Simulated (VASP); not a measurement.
Set up this calculation in VASP 6.6.1, as the native input.

| Item | Value |
| --- | --- |
| Task | single point |
| Functional | r2SCAN |
| Potentials or basis | VASP PAW PBE potentials, release 64 (Hf_pv, N) |
| Cutoff | 520 eV |
| k mesh | 16 × 16 × 16 |
| Occupations | gaussian, width 0.15 eV |
| Spin | no spin polarisation |
| Dipole correction | no |
| Further INCAR settings | ALGO = Normal; EDIFF = 1e-06; NBANDS = 14 |

Crystal: HfN.

```
Hf N
1.0
     0.00000    2.45482    2.82305
     2.45482    0.00000    2.82305
     2.45482    2.45482    0.00000
Hf N
1 1
Direct
  0.00000 0.00000 0.00000
  0.75000 0.75000 0.75000
```

This cell differs from its parent crystal: strain +0.1500 x Voigt [0, 0, 1, 0, 0, 0].

These files were run (other wordings do the same):

POSCAR

```
HfN
1.0
    0.0000000000      2.4548220000      2.8230453000
    2.4548220000      0.0000000000      2.8230453000
    2.4548220000      2.4548220000      0.0000000000
Hf N
1 1
Direct
    0.0000000000      0.0000000000      0.0000000000
    0.7500000000      0.7500000000      0.7500000000
```

INCAR.step1

```
SYSTEM = HfN
ALGO = Normal
EDIFF = 1E-4
ENCUT = 520
GGA = PE
ISMEAR = 0
LASPH = .True.
LCHARG = .False.
LREAL = .False.
LWAVE = .True.
NBANDS = 14
NELM = 80
PREC = Accurate
SIGMA = 0.15
```

INCAR.step2

```
SYSTEM = HfN
ALGO = Normal
EDIFF = 1E-6
ENCUT = 520
ISIF = 2
ISMEAR = 0
ISTART = 1
LASPH = .True.
LCHARG = .False.
LMIXTAU = .True.
LREAL = .False.
LWAVE = .False.
METAGGA = R2SCAN
NBANDS = 14
NELM = 80
PREC = Accurate
SIGMA = 0.15
```

KPOINTS

```
k-points
0
Gamma
  16 16 16
  0 0 0
```

Potentials or basis: VASP PAW PBE potentials, release 64 (Hf_pv, N).

Launch:

```bash
$ cat potpaw_PBE.64/Hf_pv/POTCAR potpaw_PBE.64/N/POTCAR > POTCAR
$ cp INCAR.step1 INCAR
$ mpirun -np 1 vasp_std > vasp.out
$ cp INCAR.step2 INCAR
$ mpirun -np 1 vasp_std > vasp.out
```

Results of the run:

- Pressure: -24.2 GPa
- Band gap on the k mesh: zero (an odd number of electrons rules out a gap without spin polarisation)

Caveat: the cell differs from its parent crystal (strain +0.1500 x Voigt [0, 0, 1, 0, 0, 0]); the stress differs along the axes, from -40 to -16 GPa; the PAW data sets were made with another functional, which shifts forces and pressure a little; spin-orbit coupling is left out, which moves the levels of the heavy elements; an odd number of electrons without spin polarisation forces a metal; a magnetic or distorted state may lie lower.

It took 11 min on 1 thread of Intel(R) Xeon(R) Platinum 8375C CPU @ 2.90GHz (Ice Lake), on a shared host, peak memory 0.3 GiB.
